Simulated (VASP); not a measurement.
# Pb (P6_3/mmc) in VASP: relaxation of cell and atoms with PBE

Aim: the relaxation of cell and atoms of Pb with PBE.

Program: VASP 6.6.1. These are calculated values, not measurements. Logs are shortened: lines on timing, memory, paths and dates and some standing lists are left out, and cuts for length are marked.

**1. The cell of the first run**

Symmetry: P6_3/mmc, No. 194, hexagonal system. The conventional cell has a = 3.617 Å, b = 3.617 Å, c = 5.630 Å, α = 90.00°, β = 90.00°, γ = 120.00°. Pb (site symmetry -6m2) has 12 Pb at 3.50 to 3.62 Å within 4.6 Å.

This isn't the form of Pb at room conditions, which is fcc.

**2. Relaxation of cell and atoms, PBE**

The input, INCAR:

```
PREC = Accurate
ENCUT = 600
EDIFF = 1E-7
ISMEAR = 0
SIGMA = 0.1
LREAL = F
LASPH = T
NELM = 80
ALGO = Fast
ISIF = 3
LWAVE = F
LCHARG = F
GGA = PE
IBRION = 2
NSW = 80
EDIFFG = -0.01
```

The input, KPOINTS:

```
regular mesh
0
Gamma
  12 12 8
```

The input, POSCAR:

```
Pb
1.0
    3.6166192102      0.0000000000      0.0000000000
   -1.8083096051      3.1320841118      0.0000000000
    0.0000000000      0.0000000000      5.6298235342
Pb
2
Direct
    0.3333333333      0.6666666667      0.2500000000
    0.6666666667      0.3333333333      0.7500000000
```

Potentials or basis: VASP PAW PBE potentials, release 64 (Pb_d).

On the command line:

```console
$ cat potpaw_PBE.64/Pb_d/POTCAR > POTCAR
$ mpirun -np 1 vasp_std > vasp.out
```

OUTCAR:

```text
PREC = Accurate
   ENCUT = 600
   EDIFF = 1E-7
   ISMEAR = 0
   LREAL = F
   LASPH = T
   NELM = 80
   ISIF = 3
   GGA = PE
   IBRION = 2
   NSW = 80
   EDIFFG = -0.01

 ion  position               nearest neighbor table
   1  0.333  0.667  0.250-   2 3.50   2 3.50   2 3.50   2 3.50   2 3.50   2 3.50
   2  0.667  0.333  0.750-   1 3.50   1 3.50   1 3.50   1 3.50   1 3.50   1 3.50

  LATTYP: Found a hexagonal cell.
 ALAT       =     3.6166192102
 C/A-ratio  =     1.5566536611

  Lattice vectors:

 A1 = (   3.6166192102,   0.0000000000,   0.0000000000)
 A2 = (  -1.8083096051,   3.1320841118,   0.0000000000)
 A3 = (   0.0000000000,   0.0000000000,   5.6298235342)

Analysis of symmetry for initial positions (statically):
=====================================================================
 Subroutine PRICEL returns:
 Original cell was already a primitive cell.

 Routine SETGRP: Setting up the symmetry group for a
 hexagonal supercell.

 Subroutine GETGRP returns: Found 24 space group operations
 (whereof 12 operations were pure point group operations)
 out of a pool of 24 trial point group operations.

The static configuration has the point symmetry D_3d.
 The point group associated with its full space group is D_6h.

Analysis of symmetry for dynamics (positions and initial velocities):
=====================================================================
 Subroutine PRICEL returns:
 Original cell was already a primitive cell.

 Routine SETGRP: Setting up the symmetry group for a
 hexagonal supercell.

 Subroutine GETGRP returns: Found 24 space group operations
 (whereof 12 operations were pure point group operations)
 out of a pool of 24 trial point group operations.

The dynamic configuration has the point symmetry D_3d.
 The point group associated with its full space group is D_6h.

 Subroutine INISYM returns: Found 24 space group operations
 (whereof 12 operations are pure point group operations),
 and found     1 'primitive' translations

----------------------------------------------------------------------------------------

                                     Primitive cell

  volume of cell :      63.7721

  direct lattice vectors                    reciprocal lattice vectors
     3.616619210  0.000000000  0.000000000     0.276501324  0.159638114  0.000000000
    -1.808309605  3.132084112  0.000000000     0.000000000  0.319276228  0.000000000
     0.000000000  0.000000000  5.629823534     0.000000000  0.000000000  0.177625461

  length of vectors
     3.616619210  3.616619210  5.629823534     0.319276228  0.319276228  0.177625461

  position of ions in fractional coordinates (direct lattice)
     0.333333333  0.666666667  0.250000000
     0.666666667  0.333333333  0.750000000

  ion indices of the primitive-cell ions
   primitive index   ion index
                 1           1
                 2           2

----------------------------------------------------------------------------------------

 KPOINTS: regular mesh

Automatic generation of k-mesh.
 Grid dimensions read from file:
 generate k-points for:   12   12    8

 Generating k-lattice:

  Cartesian coordinates                     Fractional coordinates (reciprocal lattice)
     0.023041777  0.013303176  0.000000000     0.083333333 -0.000000000  0.000000000
     0.000000000  0.026606352  0.000000000     0.000000000  0.083333333  0.000000000
     0.000000000  0.000000000  0.022203183     0.000000000  0.000000000  0.125000000

  Length of vectors
     0.026606352  0.026606352  0.022203183

  Shift w.r.t. Gamma in fractional coordinates (k-lattice)
     0.000000000  0.000000000  0.000000000

 Subroutine IBZKPT returns following result:
 ===========================================

 Found     95 irreducible k-points:

 Following reciprocal coordinates:
            Coordinates               Weight
  0.000000  0.000000  0.000000      1.000000
  0.083333  0.000000  0.000000      6.000000
  0.166667 -0.000000  0.000000      6.000000
  0.250000 -0.000000  0.000000      6.000000
  0.333333 -0.000000  0.000000      6.000000
  0.416667  0.000000  0.000000      6.000000
[... 16 lines left out ...]
  0.250000 -0.000000  0.125000     12.000000
  0.333333 -0.000000  0.125000     12.000000
 [... further k-points ...]
   k-points           NKPTS =     95   k-points in BZ     NKDIM =     95   number of bands    NBANDS=     18
   number of dos      NEDOS =    301   number of ions     NIONS =      2
   total plane-waves  NPLWV =  43200
   dimension x,y,z NGX =    30 NGY =   30 NGZ =   48
   dimension x,y,z NGXF=    60 NGYF=   60 NGZF=   96
   ions per type =               2
   NGX,Y,Z   is equivalent  to a cutoff of  13.79, 13.79, 14.17 a.u.
   NGXF,Y,Z  is equivalent  to a cutoff of  27.58, 27.58, 28.35 a.u.
 SYSTEM =  unknown system
   PREC   = accura    normal or accurate (medium, high low for compatibility)
   ISTART =      0    job   : 0-new  1-cont  2-samecut
   ICHARG =      2    charge: 1-file 2-atom 10-const
   ISPIN  =      1    spin polarized calculation?
   LNONCOLLINEAR =      F non collinear calculations
   LSORBIT =      F    spin-orbit coupling
   LASPH  =      T    aspherical Exc in radial PAW
   ENCUT  =  600.0 eV  44.10 Ry    6.64 a.u.   7.22  7.22 11.24*2*pi/ulx,y,z
   NELM   =     80;   NELMIN=  2; NELMDL= -5     # of ELM steps
   EDIFF  = 0.1E-06   stopping-criterion for ELM
   LREAL  =      F    real-space projection
   EDIFFG = -.1E-01   stopping-criterion for IOM
   NSW    =     80    number of steps for IOM
   IBRION =      2    ionic relax: 0-MD 1-quasi-New 2-CG
   NFREE  =      1    steps in history (QN), initial steepest desc. (CG)
   ISIF   =      3    stress and relaxation
   ISYM   =      2    0-nonsym 1-usesym 2-fastsym
   POTIM  = 0.5000    time-step for ionic-motion
   TEBEG  =    0.0;   TEEND  =   0.0 temperature during run
   PSTRESS=    0.0 pullay stress
   NELECT =      28.0000    total number of electrons
   NUPDOWN=      -1.0000    fix difference up-down
   EMIN   =  10.00;   EMAX   =-10.00  energy-range for DOS
   EFERMI =   0.00;   METHOD = LEGACY
   ISMEAR =     0;   SIGMA  =   0.10  broadening in eV -4-tet -1-fermi 0-gaus
   EFERMI_NEDOS =   21; number of points for ismear=-14 and -15
   IALGO  =     68    algorithm
   IMIX   =      4    mixing-type and parameters
     AMIX     =   0.40;   BMIX     =  1.00
     AMIX_MAG =   1.60;   BMIX_MAG =  1.00
  volume/ion in A,a.u.               =      31.89       215.18
  Fermi-wavevector in a.u.,A,eV,Ry     =   1.244277  2.351343 21.064894  1.548226
  Thomas-Fermi vector in A             =   2.378551
   LORBIT       =      0    0 simple, 1 ext, 2 COOP (PROOUT), +10 PAW based schemes
   GGA     = PE    functional components
   LHFCALC =     F    Hartree Fock is set to
   AEXX    =    0.0000 exact exchange contribution
   IVDW    =     0    specifies the selected vdW correction
   LEPSILON=     F    determine dielectric tensor
   LRPA    =     F    only Hartree local field effects (RPA)
 conjugate gradient relaxation of ions
 non-spin polarized calculation
 RMM-DIIS sequential band-by-band and
 Gauss-broadening in eV      SIGMA  =   0.10
  energy-cutoff  :      600.00
  volume of cell :       63.77
 maximum number of plane-waves:      2149
 NGX is ok and might be reduce to    30
   NGX = 15   NGY = 15   NGZ = 23

--------------------------------------- Ionic step        1  -------------------------------------------

 number of electron      28.0000001 magnetization

 Free energy of the ion-electron system (eV)
  ---------------------------------------------------
  ext. energy  EPLUGINS =         0.00000000
  ---------------------------------------------------
  free energy    TOTEN  =        -7.07965867 eV

  energy without entropy =       -7.07171078  energy(sigma->0) =       -7.07568472

------------------------ aborting loop because EDIFF is reached ----------------------------------------

  FORCE on cell =-STRESS in cart. coord.  units (eV):
  Direction    XX          YY          ZZ          XY          YZ          ZX
  --------------------------------------------------------------------------------------
  -------------------------------------------------------------------------------------
  Total       -0.2190720     -0.2190720      0.6216374     -0.0000000      0.0000000      0.0000000
  in kB       -5.5038495     -5.5038495     15.6176881     -0.0000000      0.0000000      0.0000000
  external PRESSURE =       1.5366630 kB  Pullay stress =       0.0000000 kB
[... 237 lines left out ...]
  energy  without entropy=       -7.0903543259  energy(sigma->0) =       -7.09440175

--------------------------------------- Ionic step        8  -------------------------------------------

 number of electron      27.9999995 magnetization

 Free energy of the ion-electron system (eV)
  ---------------------------------------------------
  ext. energy  EPLUGINS =         0.00000000
  ---------------------------------------------------
  free energy    TOTEN  =        -7.09847389 eV

  energy without entropy =       -7.09027069  energy(sigma->0) =       -7.09437229

 E-fermi :   6.6777     XC(G=0):  -9.9413

 val. band max:        6.6558245371   @ k =   0.2500   0.0833   0.2500
 cond. band min:       6.6816802486   @ k =   0.2500  -0.0000   0.0000
 fundamental gap:      0.0258557115
 Fermi energy:         6.6776981587

 k-point     1 :       0.0000    0.0000    0.0000
  band No.  band energies     occupation
      1     -10.3470      2.00000
      2     -10.3376      2.00000
      3     -10.3097      2.00000
      4     -10.3097      2.00000
      5     -10.2937      2.00000
      6     -10.2937      2.00000
[... 10 lines left out ...]
     17      13.8164      0.00000
     18      13.8164      0.00000
[... 466 lines left out ...]
      2     -10.3359      2.00000
      3     -10.3322      2.00000
      4     -10.2815      2.00000
      5     -10.2300      2.00000
      6     -10.2119      2.00000
[... 10 lines left out ...]
     17      10.7951      0.00000
     18      12.3351      0.00000

 [... further k-points ...]

------------------------ aborting loop because EDIFF is reached ----------------------------------------

  FORCE on cell =-STRESS in cart. coord.  units (eV):
  Direction    XX          YY          ZZ          XY          YZ          ZX
  --------------------------------------------------------------------------------------
  -------------------------------------------------------------------------------------
  Total       -0.0048066     -0.0048066     -0.0139571      0.0000000      0.0000000      0.0000000
  in kB       -0.1206115     -0.1206115     -0.3502262      0.0000000      0.0000000      0.0000000
  external PRESSURE =      -0.1971497 kB  Pullay stress =       0.0000000 kB
[... 17 lines left out ...]
  FREE ENERGIE OF THE ION-ELECTRON SYSTEM (eV)
  ---------------------------------------------------
  free  energy   TOTEN  =        -7.0984738908 eV

  energy  without entropy=       -7.0902706861  energy(sigma->0) =       -7.09437229

 reached required accuracy - stopping structural energy minimisation
```

Wall time 10 min (1 thread of Intel Xeon Platinum 8488C (Sapphire Rapids), shared host); peak memory 0.28 GiB.

Results:

| Property | Result |
| --- | --- |
| Free energy | -7.0985 eV |
| Relaxed volume | 31.92 Å³/atom |
| Relaxed cell | a = 3.537 Å, b = 3.537 Å, c = 5.894 Å, α = 90.00°, β = 90.00°, γ = 120.00° |
| Space group after relaxing (to 0.1 Å) | P6_3/mmc (No. 194) |
| Energy gained by relaxing | 9.4 meV/atom |
| Ionic steps | 8 |
| Pressure after relaxing | 0.0 GPa |
| Band gap on the k mesh | zero (bands 14 and 15 overlap by 7.43 eV) |

The path:
| step | energy change (eV) | largest force (eV/Å) | pressure (GPa) | volume (Å³) |
| --- | --- | --- | --- | --- |
| 1 | 0.0000 | 0.0000 | 0.15 | 63.77 |
| 2 | -0.0094 | 0.0000 | -0.05 | 64.05 |
| 3 | -0.0172 | 0.0000 | -0.38 | 64.49 |
| 4 | -0.0177 | 0.0000 | -0.46 | 64.60 |
| 5 | -0.0184 | 0.0000 | 0.22 | 63.45 |
| 6 | -0.0188 | 0.0000 | -0.02 | 63.86 |
| 7 | -0.0188 | 0.0000 | -0.03 | 63.88 |
| 8 | -0.0188 | 0.0000 | -0.02 | 63.85 |

Final structure:
```cif
data_structure
_symmetry_space_group_name_H-M 'P 1'
_symmetry_Int_Tables_number 1
_cell_length_a 3.5367
_cell_length_b 3.5367
_cell_length_c 5.8943
_cell_angle_alpha 90.000
_cell_angle_beta 90.000
_cell_angle_gamma 120.000
_cell_volume 63.85
loop_
_atom_site_label
_atom_site_type_symbol
_atom_site_fract_x
_atom_site_fract_y
_atom_site_fract_z
_atom_site_occupancy
Pb1 Pb 0.33333 0.66667 0.25000 1
Pb2 Pb 0.66667 0.33333 0.75000 1
```

Caveat: spin-orbit coupling is left out, which moves the levels of the heavy elements.
